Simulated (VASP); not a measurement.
# Mg2O5 (F-43m) in VASP: relaxation of cell and atoms with PBE

Aim: the relaxation of cell and atoms of Mg2O5 with PBE.

Everything below comes from runs of VASP 6.6.1. Logs are shortened: lines on timing, memory, paths and dates and some standing lists are left out, and cuts for length are marked.

**1. The cell of the first run**

The structure is cubic, space group F-43m (No. 216). The conventional cell has a = 7.156 Å, b = 7.156 Å, c = 7.156 Å, α = 90.00°, β = 90.00°, γ = 90.00°. Within 4.3 Å of Mg (site symmetry -43m) lie 4 Mg at 3.10 Å and 28 O at 3.10 to 4.25 Å. Mg (site symmetry -43m) has 4 O at 2.08 Å within 2.8 Å. O (site symmetry 3m) has 3 O at 1.66 Å and 1 Mg at 2.08 Å within 2.2 Å. Within 3.8 Å of O (site symmetry -43m) lie 12 O at 2.92 Å and 10 Mg at 3.10 to 3.58 Å.

The cell was generated, and may not be a known phase.

**2. Relaxation of cell and atoms, PBE**

Input file INCAR:

```
SYSTEM = Mg2O5
ALGO     = Normal         ! electronic algorithm
EDIFF    = 1E-7           ! SCF threshold, eV
EDIFFG   = -0.08          ! ionic threshold
ENCUT    = 600            ! plane-wave cutoff, eV
GGA      = PE             ! functional
GGA_COMPAT= .FALSE.      
IBRION   = 2              ! ionic algorithm
ISIF     = 3              ! what is computed and relaxed
ISMEAR   = 0              ! smearing method
LASPH    = .TRUE.         ! aspherical terms in the spheres
LCHARG   = .FALSE.        ! write CHGCAR
LREAL    = .FALSE.        ! projectors in reciprocal space
LWAVE    = .FALSE.        ! write WAVECAR
NELM     = 120            ! most SCF steps
NELMIN   = 4            
NSW      = 36             ! ionic steps
PREC     = Accurate       ! precision mode
SIGMA    = 0.2            ! smearing width, eV
```

Input file KPOINTS:

```
k-points
0
G
  4 4 4
  0 0 0
```

Input file POSCAR:

```
Mg2O5
1.0
    0.0000000000      3.5781714100      3.5781714100
    3.5781714100      0.0000000000      3.5781714100
    3.5781714100      3.5781714100      0.0000000000
Mg O
2 5
Direct
    0.2500000000      0.2500000000      0.2500000000
    0.0000000000      0.0000000000      0.0000000000
    0.8318346500      0.8318346500      0.8318346500
    0.8318346500      0.8318346500      0.5044960600
    0.8318346500      0.5044960600      0.8318346500
    0.5044960600      0.8318346500      0.8318346500
    0.5000000000      0.5000000000      0.5000000000
```

Potentials or basis: VASP PAW PBE potentials, release 64 (Mg, O).

Started as:

```
$ cat potpaw_PBE.64/Mg/POTCAR potpaw_PBE.64/O/POTCAR > POTCAR
$ mpirun -np 1 vasp_std > vasp.out
```

OUTCAR:

```text
SYSTEM = Mg2O5
   EDIFF = 1E-7
   EDIFFG = -0.08
   ENCUT = 600
   GGA = PE
   IBRION = 2
   ISIF = 3
   ISMEAR = 0
   LASPH = .TRUE.
   LREAL = .FALSE.
   NELM = 120
   NELMIN = 4
   NSW = 36
   PREC = Accurate

 ion  position               nearest neighbor table
   1  0.250  0.250  0.250-   2 3.10   2 3.10   2 3.10   2 3.10
   2  0.000  0.000  0.000-   3 2.08   5 2.08   4 2.08   6 2.08   1 3.10   1 3.10   1 3.10   1 3.10

   3  0.832  0.832  0.832-   4 1.66   5 1.66   6 1.66   2 2.08
   4  0.832  0.832  0.504-   3 1.66   5 1.66   6 1.66   2 2.08
   5  0.832  0.504  0.832-   3 1.66   4 1.66   6 1.66   2 2.08
   6  0.504  0.832  0.832-   3 1.66   4 1.66   5 1.66   2 2.08
   7  0.500  0.500  0.500-

  LATTYP: Found a face centered cubic cell.
 ALAT       =     7.1563428200

  Lattice vectors:

 A1 = (   0.0000000000,   3.5781714100,   3.5781714100)
 A2 = (   3.5781714100,   0.0000000000,   3.5781714100)
 A3 = (   3.5781714100,   3.5781714100,   0.0000000000)

Analysis of symmetry for initial positions (statically):
=====================================================================
 Subroutine PRICEL returns:
 Original cell was already a primitive cell.

 Routine SETGRP: Setting up the symmetry group for a
 face centered cubic supercell.

 Subroutine GETGRP returns: Found 24 space group operations
 (whereof 24 operations were pure point group operations)
 out of a pool of 48 trial point group operations.

The static configuration has the point symmetry T_d .

Analysis of symmetry for dynamics (positions and initial velocities):
=====================================================================
 Subroutine PRICEL returns:
 Original cell was already a primitive cell.

 Routine SETGRP: Setting up the symmetry group for a
 face centered cubic supercell.

 Subroutine GETGRP returns: Found 24 space group operations
 (whereof 24 operations were pure point group operations)
 out of a pool of 48 trial point group operations.

The dynamic configuration has the point symmetry T_d .

 Subroutine INISYM returns: Found 24 space group operations
 (whereof 24 operations are pure point group operations),
 and found     1 'primitive' translations

----------------------------------------------------------------------------------------

                                     Primitive cell

  volume of cell :      91.6249

  direct lattice vectors                    reciprocal lattice vectors
     0.000000000  3.578171410  3.578171410    -0.139736179  0.139736179  0.139736179
[... 84 lines left out ...]
   NFREE  =      1    steps in history (QN), initial steepest desc. (CG)
   ISIF   =      3    stress and relaxation
   ISYM   =      2    0-nonsym 1-usesym 2-fastsym
   POTIM  = 0.5000    time-step for ionic-motion
   TEBEG  =    0.0;   TEEND  =   0.0 temperature during run
   PSTRESS=    0.0 pullay stress
   NELECT =      34.0000    total number of electrons
   NUPDOWN=      -1.0000    fix difference up-down
   EMIN   =  10.00;   EMAX   =-10.00  energy-range for DOS
   EFERMI =   0.00;   METHOD = LEGACY
   ISMEAR =     0;   SIGMA  =   0.20  broadening in eV -4-tet -1-fermi 0-gaus
   EFERMI_NEDOS =   21; number of points for ismear=-14 and -15
   IALGO  =     38    algorithm
   IMIX   =      4    mixing-type and parameters
     AMIX     =   0.40;   BMIX     =  1.00
     AMIX_MAG =   1.60;   BMIX_MAG =  1.00
  volume/ion in A,a.u.               =      13.09        88.33
  Fermi-wavevector in a.u.,A,eV,Ry     =   1.176423  2.223116 18.830054  1.383970
  Thomas-Fermi vector in A             =   2.312787
   LORBIT       =      0    0 simple, 1 ext, 2 COOP (PROOUT), +10 PAW based schemes
   GGA     = PE    functional components
   LHFCALC =     F    Hartree Fock is set to
   AEXX    =    0.0000 exact exchange contribution
   IVDW    =     0    specifies the selected vdW correction
   LEPSILON=     F    determine dielectric tensor
   LRPA    =     F    only Hartree local field effects (RPA)
 conjugate gradient relaxation of ions
 non-spin polarized calculation
 Gauss-broadening in eV      SIGMA  =   0.20
  energy-cutoff  :      600.00
  volume of cell :       91.62
 maximum number of plane-waves:      3119
   NGX = 21   NGY = 21   NGZ = 21

--------------------------------------- Ionic step        1  -------------------------------------------

 number of electron      34.0000004 magnetization

 Free energy of the ion-electron system (eV)
  ---------------------------------------------------
  ext. energy  EPLUGINS =         0.00000000
  ---------------------------------------------------
  free energy    TOTEN  =       -19.30836832 eV

  energy without entropy =      -19.06638714  energy(sigma->0) =      -19.18737773

------------------------ aborting loop because EDIFF is reached ----------------------------------------

  FORCE on cell =-STRESS in cart. coord.  units (eV):
  Direction    XX          YY          ZZ          XY          YZ          ZX
  --------------------------------------------------------------------------------------
  -------------------------------------------------------------------------------------
  Total        7.5922115      7.5922115      7.5922115     -0.0000000     -0.0000000      0.0000000
  in kB      132.7594551    132.7594551    132.7594551     -0.0000000     -0.0000000      0.0000000
  external PRESSURE =     132.7594551 kB  Pullay stress =       0.0000000 kB
[... 28 lines left out ...]
--------------------------------------- Ionic step        2  -------------------------------------------

 number of electron      33.9999995 magnetization

 E-fermi :  -1.2066     XC(G=0):  -8.6448

 val. band max:       -1.2246259676   @ k =   0.2500   0.2500   0.0000
 cond. band min:      -1.1896614382   @ k =   0.5000   0.2500   0.0000
 fundamental gap:      0.0349645294
 Fermi energy:        -1.2065891764

 k-point     1 :       0.0000    0.0000    0.0000
  band No.  band energies     occupation
      1     -18.0507      2.00000
      2     -16.8403      2.00000
      3     -16.8403      2.00000
      4     -16.8403      2.00000
      5     -16.2961      2.00000
      6      -4.6912      2.00000
[... 426 lines left out ...]
--------------------------------------- Ionic step        8  -------------------------------------------

 number of electron      33.9999994 magnetization

 Free energy of the ion-electron system (eV)
  ---------------------------------------------------
  ext. energy  EPLUGINS =         0.00000000
  ---------------------------------------------------
  free energy    TOTEN  =       -23.19240656 eV

  energy without entropy =      -22.93992835  energy(sigma->0) =      -23.06616745

 E-fermi :   0.5777     XC(G=0):  -9.3634

 val. band max:        0.5726007104   @ k =   0.2500   0.2500   0.0000
 cond. band min:       0.6556927307   @ k =   0.5000   0.2500   0.0000
 fundamental gap:      0.0830920203
 Fermi energy:         0.5777255529

 k-point     1 :       0.0000    0.0000    0.0000
  band No.  band energies     occupation
      1     -18.3805      2.00000
      2     -15.6816      2.00000
      3     -15.6816      2.00000
      4     -15.6816      2.00000
      5     -14.6596      2.00000
      6      -5.6477      2.00000
[... 215 lines left out ...]
  FREE ENERGIE OF THE ION-ELECTRON SYSTEM (eV)
  ---------------------------------------------------
  free  energy   TOTEN  =       -23.1924065607 eV

  energy  without entropy=      -22.9399283452  energy(sigma->0) =      -23.06616745

 reached required accuracy - stopping structural energy minimisation
```

OSZICAR:

```text
N       E                     dE             d eps       ncg     rms          rms(c)
DAV:   1     0.246905451911E+03    0.24691E+03   -0.18454E+04   336   0.163E+03
DAV:   2    -0.461463870754E+01   -0.25152E+03   -0.24492E+03   499   0.317E+02
DAV:   3    -0.230728091013E+02   -0.18458E+02   -0.17777E+02   411   0.961E+01
[... 120 lines left out ...]
DAV:   7    -0.231924052168E+02    0.49479E-05   -0.45414E-05   374   0.405E-02    0.711E-03
DAV:   8    -0.231924061801E+02   -0.96328E-06   -0.18341E-06   362   0.984E-03    0.704E-03
DAV:   9    -0.231924064078E+02   -0.22773E-06   -0.63149E-07   242   0.467E-03    0.648E-04
DAV:  10    -0.231924065182E+02   -0.11034E-06   -0.74202E-08   168   0.208E-03    0.360E-04
DAV:  11    -0.231924065607E+02   -0.42495E-07   -0.13190E-08   168   0.757E-04
   8 F= -.23192407E+02 E0= -.23066167E+02  d E =-.750540E-02
```

CONTCAR:

```text
Mg2O5
   1.00000000000000
    -0.0000000000000000    3.5875587485446014    3.5875587485446014
     3.5875587485446014   -0.0000000000000000    3.5875587485446014
     3.5875587485446014    3.5875587485446014    0.0000000000000000
  Mg              O
     2     5
Direct
     0.2500000000000000    0.2500000000000000    0.2500000000000000
     0.0000000000000000    0.0000000000000000    0.0000000000000000
     0.8506420893666330    0.8506420893666329    0.8506420893666329
     0.8506420893666330    0.8506420893666329    0.4480737419000946
     0.8506420893666329    0.4480737419000946    0.8506420893666330
     0.4480737419000946    0.8506420893666330    0.8506420893666330
     0.5000000000000000    0.5000000000000000    0.5000000000000000

  0.00000000E+00  0.00000000E+00  0.00000000E+00
  0.00000000E+00  0.00000000E+00  0.00000000E+00
  0.00000000E+00  0.00000000E+00  0.00000000E+00
  0.00000000E+00  0.00000000E+00  0.00000000E+00
  0.00000000E+00  0.00000000E+00  0.00000000E+00
  0.00000000E+00  0.00000000E+00  0.00000000E+00
  0.00000000E+00  0.00000000E+00  0.00000000E+00
```

It took 3.3 min on 1 thread of Intel Xeon 8481C, shared host; peak memory 0.25 GiB.

What came out:

```
Free energy                           : -23.1924 eV
Relaxed volume                        : 13.19 Å³/atom
Relaxed cell                          : a = 5.074 Å, b = 5.074 Å, c = 5.074 Å, α = 60.00°, β = 60.00°, γ = 60.00°
Space group after relaxing (to 0.1 Å) : F-43m (No. 216)
Energy gained by relaxing             : 554.9 meV/atom
Ionic steps                           : 8
Pressure after relaxing               : 0.0 GPa
Largest force after relaxing          : 0.009 eV/Å
Band gap on the k mesh                : zero (bands 17 and 18 overlap by 0.25 eV)
```

Forces on the atoms (eV/Å):
```
Mg   0.000  0.000  0.000
Mg   0.000  0.000  0.000
O    0.005  0.005  0.005
O   -0.005 -0.005  0.005
O   -0.005  0.005 -0.005
O    0.005 -0.005 -0.005
O    0.000  0.000  0.000
```

Step by step:
```
step  energy change (eV)  largest force (eV/Å)  pressure (GPa)  volume (Å³)
   1              0.0000                9.7106           13.28        91.62
   2             -1.4678                5.0601            6.06       106.77
   3             -3.8011                0.0224           -3.89        98.78
   4             -3.8033                0.1234           -3.89        98.63
   5             -3.8037                0.2234           -3.88        98.49
   6             -3.8738                0.1703           -1.21        94.27
   7             -3.8765                0.2733           -0.50        93.32
   8             -3.8840                0.0095           -0.02        92.35
```

Final structure:
```xyz
7
Lattice="0.0000 3.5876 3.5876 3.5876 0.0000 3.5876 3.5876 3.5876 0.0000" Properties=species:S:1:pos:R:3 pbc="T T T"
Mg    1.7938    1.7938    1.7938
Mg    0.0000    0.0000    0.0000
O     6.1035    6.1035    6.1035
O     4.6592    4.6592    6.1035
O     4.6592    6.1035    4.6592
O     6.1035    4.6592    4.6592
O     3.5876    3.5876    3.5876
```

Levels at points of the mesh, in eV from the Fermi level:
```
           k point  band 14  band 15  band 16  band 17  band 18  band 19  band 20  band 21
(0.00, 0.00, 0.00)    -0.57     0.21     0.21     0.21     0.37     0.37     0.37     1.15
(0.50, 0.00, 0.00)    -1.07    -0.42    -0.09    -0.09     0.22     0.42     0.42     2.66
(0.50, 0.50, 0.00)    -1.24    -0.54    -0.47    -0.03    -0.03     0.37     0.37     2.71
```

Caveat: the k points lie up to 0.38 Å⁻¹ apart in the final cell; semilocal functionals underestimate gaps, and a narrow one can read as zero.

The gap in the log of VASP goes by the Fermi energy; the results here count the filled bands.